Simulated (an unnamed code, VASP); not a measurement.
**One calculation of TiC, two programs**

Contents of POSCAR:

```
TiC
1.0
    0.0000000000      2.1315400000      2.1964600000
    2.1315400000      0.0000000000      2.1964600000
    2.1315400000      2.1315400000      0.0000000000
Ti C
1 1
Direct
    0.0000000000      0.0000000000      0.0000000000
    0.5000000000      0.5000000000      0.5000000000
```

File INCAR.step1:

```
SYSTEM = TiC
ALGO     = Normal         ! electronic algorithm
EDIFF    = 1E-4           ! SCF threshold, eV
ENCUT    = 520            ! plane-wave cutoff, eV
GGA      = PE             ! functional
ISMEAR   = 0              ! smearing method
LASPH    = .True.         ! aspherical terms in the spheres
LCHARG   = .False.        ! write CHGCAR
LREAL    = .False.        ! projectors in reciprocal space
LWAVE    = .True.         ! write WAVECAR
NBANDS   = 15             ! bands
NELM     = 100            ! most SCF steps
PREC     = Accurate       ! precision mode
SIGMA    = 0.15           ! smearing width, eV
```

The input INCAR.step2:

```
SYSTEM = TiC
ALGO     = Normal         ! electronic algorithm
EDIFF    = 1E-6           ! SCF threshold, eV
ENCUT    = 520            ! plane-wave cutoff, eV
ISIF     = 2              ! what is computed and relaxed
ISMEAR   = 0              ! smearing method
ISTART   = 1            
LASPH    = .True.         ! aspherical terms in the spheres
LCHARG   = .False.        ! write CHGCAR
LMIXTAU  = .True.       
LREAL    = .False.        ! projectors in reciprocal space
LWAVE    = .False.        ! write WAVECAR
METAGGA  = R2SCAN         ! meta-GGA
NBANDS   = 15             ! bands
NELM     = 100            ! most SCF steps
PREC     = Accurate       ! precision mode
SIGMA    = 0.15           ! smearing width, eV
```

Contents of KPOINTS:

```
k-points
0
Gamma
  18 18 18
  0 0 0
```

Input for the unnamed code:

```yaml
crystal:
  lattice:
    - [0.0, 2.13154, 2.19646]
    - [2.13154, 0.0, 2.19646]
    - [2.13154, 2.13154, 0.0]
  atoms:
    - { symbol: Ti, position: [0.0, 0.0, 0.0] }
    - { symbol: C, position: [0.5, 0.5, 0.5] }
basis:
  ecutwfc: 500
kpoints:
  mp_grid: { grid: [18, 18, 18] }
hamiltonian:
  xc: r2scan
scf:
  occupations: { method: gaussian, width: 0.15 }
output:
  forces: true
  stress: true
  eigenvalues: true
```

Change from the starting cell: strain -0.015 along x and y, +0.015 along z, atoms carried along.

Alike in both runs: task single point; functional r2SCAN; k mesh 18 × 18 × 18; occupations gaussian, width 0.15 eV; no spin polarisation.

|  | VASP | unnamed code |
| --- | --- | --- |
| version | VASP 6.6.1 | unnamed code |
| potentials or method | VASP PAW PBE potentials, release 64 (Ti_sv, C) | scalar-relativistic, plane waves, PAW |
| plane-wave cutoff (eV) | 520 | 500 |
| valence electrons in the cell | 16 | 16 |

VASP gave:

| Property | Result |
| --- | --- |
| gap on the k mesh at the Fermi level (eV) | none |
| pressure (GPa) | 5.6 |
| traceless stress, the component that is largest in VASP (GPa) | -8.31 |

Question: Which values does the unnamed code return?

Answer: gap on the k mesh at the Fermi level (eV): none; pressure (GPa): 4.6; traceless stress, the component that is largest in VASP (GPa): -8.20.

VASP's potentials were made for PBE, not for r2SCAN. A gap of «none» marks a metal or a gap that the smearing closes.

Time and hardware:

- unnamed code: 13 s of wall time on 1 thread of an Intel Xeon at 2.7 GHz, started by `dft run input.yaml --threads 1 --pin off --max-ram 2560MiB --backend cpu --events-out ev --progress --plain --runs-dir out`.

Each run was timed once on a host shared with other jobs, which can slow it. A time includes anything else that the run computed. The unnamed code was a development build.
